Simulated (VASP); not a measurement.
Input of a VASP 6.6.1 run:

INCAR

```
SYSTEM = SrB
ALGO = Normal
EDIFF = 1E-6
EDIFFG = -0.01
ENCUT = 600
GGA = PE
IBRION = 2
ISIF = 3
ISMEAR = 0
LASPH = .True.
LCHARG = .False.
LREAL = .False.
LWAVE = .False.
NELM = 60
NSW = 100
PREC = Accurate
SIGMA = 0.1
```

The input KPOINTS:

```
k-points
0
Gamma
  16 16 16
  0 0 0
```

File POSCAR:

```
SrB
1.0
    3.5102408335      0.0000000000      0.0000000000
    0.0000000000      3.5102408335      0.0000000000
    0.0000000000      0.0000000000      3.5102408335
Sr B
1 1
Direct
    0.5000000000      0.5000000000      0.5000000000
    0.0000000000      0.0000000000      0.0000000000
```

Potentials or basis: VASP PAW PBE potentials, release 64 (Sr_sv, B).

The run is started by

```console
$ cat potpaw_PBE.64/Sr_sv/POTCAR potpaw_PBE.64/B/POTCAR > POTCAR
$ mpirun -np 1 vasp_std > vasp.out
```

Question: Estimate the relaxed cell.

Answer: a = 3.506 Å, b = 3.506 Å, c = 3.506 Å, α = 90.00°, β = 90.00°, γ = 90.00°.

Question: Estimate the space group after relaxing (to 0.1 Å).

Answer: Pm-3m (No. 221).

Final structure:
```
CELL_PARAMETERS angstrom
3.50625 0.00000 0.00000
0.00000 3.50625 0.00000
0.00000 0.00000 3.50625
ATOMIC_POSITIONS crystal
Sr 0.50000 0.50000 0.50000
B 0.00000 0.00000 0.00000
```

Caveat: an odd number of electrons without spin polarisation forces a metal; a magnetic or distorted state may lie lower.

Run time: the PBE cell relaxation behind this (2 atoms in its input) took 43 s of wall time on one MPI rank of Intel Xeon 6975P-C (Granite Rapids). The host was shared, so the time is rough.
